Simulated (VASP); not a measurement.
# CoO (Fm-3m) in VASP: notebook, part 2 of 2

VASP 6.6.1.

## Step 3: Single point, r2SCAN+U, collinear spin, ferromagnetic start

File POSCAR:

```
CoO
1.0
    0.0000000000      2.1315016600      2.1315016600
    2.1315016600      0.0000000000      2.1315016600
    2.1315016600      2.1315016600      0.0000000000
Co O
1 1
Direct
    0.0000000000      0.0000000000      0.0000000000
    0.5000000000      0.5000000000      0.5000000000
```

File INCAR.step1:

```
ALGO = Normal
EDIFF = 1E-5
ENCUT = 660
GGA = PE
GGA_COMPAT = F
ISMEAR = 0
ISPIN = 2
LASPH = T
LCHARG = F
LDAU = T
LDAUJ = 0 0
LDAUL = 2 -1
LDAUTYPE = 2
LDAUU = 4 0
LMAXMIX = 4
LREAL = F
LWAVE = T
MAGMOM = 2.93 0.2
NBANDS = 18
NELM = 200
PREC = Accurate
SIGMA = 0.05
```

File INCAR.step2:

```
ALGO = Normal
EDIFF = 1E-6
ENCUT = 660
GGA_COMPAT = F
ISIF = 2
ISMEAR = 0
ISPIN = 2
ISTART = 1
LASPH = T
LCHARG = T
LDAU = T
LDAUJ = 0 0
LDAUL = 2 -1
LDAUPRINT = 1
LDAUTYPE = 2
LDAUU = 4 0
LELF = T
LMAXMIX = 4
LMIXTAU = T
LORBIT = 11
LREAL = F
LVHAR = T
LWAVE = F
MAGMOM = 2.93 0.2
METAGGA = R2SCAN
NBANDS = 18
NELM = 200
PREC = Accurate
SIGMA = 0.05
```

File KPOINTS:

```
k-points
0
Gamma
  8 8 8
```

Potentials or basis: VASP PAW PBE potentials, release 64 (Co, O).

Started as:

```sh
$ cat potpaw_PBE.64/Co/POTCAR potpaw_PBE.64/O/POTCAR > POTCAR
$ cp INCAR.step1 INCAR
$ mpirun -np 1 vasp_std > vasp.out
$ cp INCAR.step2 INCAR
$ mpirun -np 1 vasp_std > vasp.out
```

OUTCAR:

```text
EDIFF = 1E-6
   ENCUT = 660
   ISIF = 2
   ISMEAR = 0
   ISPIN = 2
   ISTART = 1
   LASPH = T
   LORBIT = 11
   LREAL = F
   METAGGA = R2SCAN
   NELM = 200
   PREC = Accurate

 ion  position               nearest neighbor table
   1  0.000  0.000  0.000-   2 2.13   2 2.13   2 2.13   2 2.13   2 2.13   2 2.13
   2  0.500  0.500  0.500-   1 2.13   1 2.13   1 2.13   1 2.13   1 2.13   1 2.13

  LATTYP: Found a face centered cubic cell.
 ALAT       =     4.2630033200

  Lattice vectors:

 A1 = (   0.0000000000,   2.1315016600,   2.1315016600)
 A2 = (   2.1315016600,   0.0000000000,   2.1315016600)
 A3 = (   2.1315016600,   2.1315016600,   0.0000000000)

Analysis of symmetry for initial positions (statically):
=====================================================================
 Subroutine PRICEL returns:
 Original cell was already a primitive cell.

[... 224 lines left out ...]
 cond. band min:       7.1142841020   @ k =  -0.2500   0.2500   0.0000
 fundamental gap:      0.0080727600
 Fermi energy:         7.1127230475

 spin component 1

 k-point     1 :       0.0000    0.0000    0.0000
  band No.  band energies     occupation
      1     -13.3692      1.00000
      2       1.5917      1.00000
      3       1.5917      1.00000
      4       2.2810      1.00000
      5       2.2811      1.00000
      6       2.2811      1.00000
[... 1001 lines left out ...]
     17      37.2943      0.00000
     18      39.2195      0.00000

 [... further k-points ...]
[... 5 lines left out ...]
  --------------------------------------------------------------------------------------
  -------------------------------------------------------------------------------------
  Total       -0.9711469     -0.9711469     -0.9711469      0.0000000      0.0000000     -0.0000000
  in kB      -80.3356845    -80.3356845    -80.3356845      0.0000000      0.0000000     -0.0000000
  external PRESSURE =     -80.3356845 kB  Pullay stress =       0.0000000 kB

 VOLUME and BASIS-vectors are now :
 -----------------------------------------------------------------------------
  energy-cutoff  :      660.00
  volume of cell :       19.37
      direct lattice vectors                 reciprocal lattice vectors
     0.000000000  2.131501660  2.131501660    -0.234576407  0.234576407  0.234576407
     2.131501660  0.000000000  2.131501660     0.234576407 -0.234576407  0.234576407
     2.131501660  2.131501660  0.000000000     0.234576407  0.234576407 -0.234576407

 POSITION                                       TOTAL-FORCE (eV/Angst)
 -----------------------------------------------------------------------------------
      0.00000      0.00000      0.00000        -0.000000      0.000000      0.000000
      2.13150      2.13150      2.13150         0.000000     -0.000000     -0.000000
 -----------------------------------------------------------------------------------
    total drift:                                0.000000      0.000000      0.000000

  FREE ENERGIE OF THE ION-ELECTRON SYSTEM (eV)
  ---------------------------------------------------
  free  energy   TOTEN  =       -19.0893067505 eV

  energy  without entropy=      -19.0816871438  energy(sigma->0) =      -19.08549695

 total charge

# of ion       s       p       d       tot
------------------------------------------
    1        0.296   0.367   7.122   7.785
    2        1.551   3.491   0.000   5.042
--------------------------------------------------
tot          1.847   3.857   7.122  12.826

 magnetization (x)

# of ion       s       p       d       tot
------------------------------------------
    1        0.025   0.021   2.756   2.801
    2        0.022   0.198   0.000   0.219
--------------------------------------------------
tot          0.046   0.218   2.756   3.020
```

OUTCAR.step1:

```text
EDIFF = 1E-5
   ENCUT = 660
   GGA = PE
   ISMEAR = 0
   ISPIN = 2
[... 1254 lines left out ...]
 -----------------------------------------------------------------------------------
      0.00000      0.00000      0.00000        -0.000000     -0.000000      0.000000
      2.13150      2.13150      2.13150         0.000000      0.000000     -0.000000
 -----------------------------------------------------------------------------------
    total drift:                                0.000000      0.000000      0.000000

  FREE ENERGIE OF THE ION-ELECTRON SYSTEM (eV)
  ---------------------------------------------------
  free  energy   TOTEN  =       -10.9664174340 eV

  energy  without entropy=      -10.9598207908  energy(sigma->0) =      -10.96311911
```

Wall time 3.9 min (1 thread of Intel Xeon 8481C, shared host); peak memory 0.2 GiB.

What came out:

```
Free energy                                           : -19.0893 eV
Pressure                                              : -8.0 GPa
Band gap on the k mesh                                : zero (filled and empty bands overlap)
Net moment                                            : 3.00 μB per cell
Site moments                                          : Co +2.80; O +0.22 μB
Valence electrons inside the program's atomic spheres : Co 7.79; O 5.04
```

Eigenvalues of the final occupation matrices:
| site | spin | trace | eigenvalues |
| --- | --- | --- | --- |
| site 1 d | 1 | 4.95 | 0.97 0.97 0.97 1.02 1.02 |
| site 1 d | 2 | 2.19 | 0.11 0.11 0.66 0.66 0.66 |

Caveat: the cell stands under tension; the PAW data sets were made with another functional, which shifts forces and pressure a little; a cell with one magnetic atom can't hold antiferromagnetic order, which such compounds often take. The state reached can hang on the start; a lower one may exist.
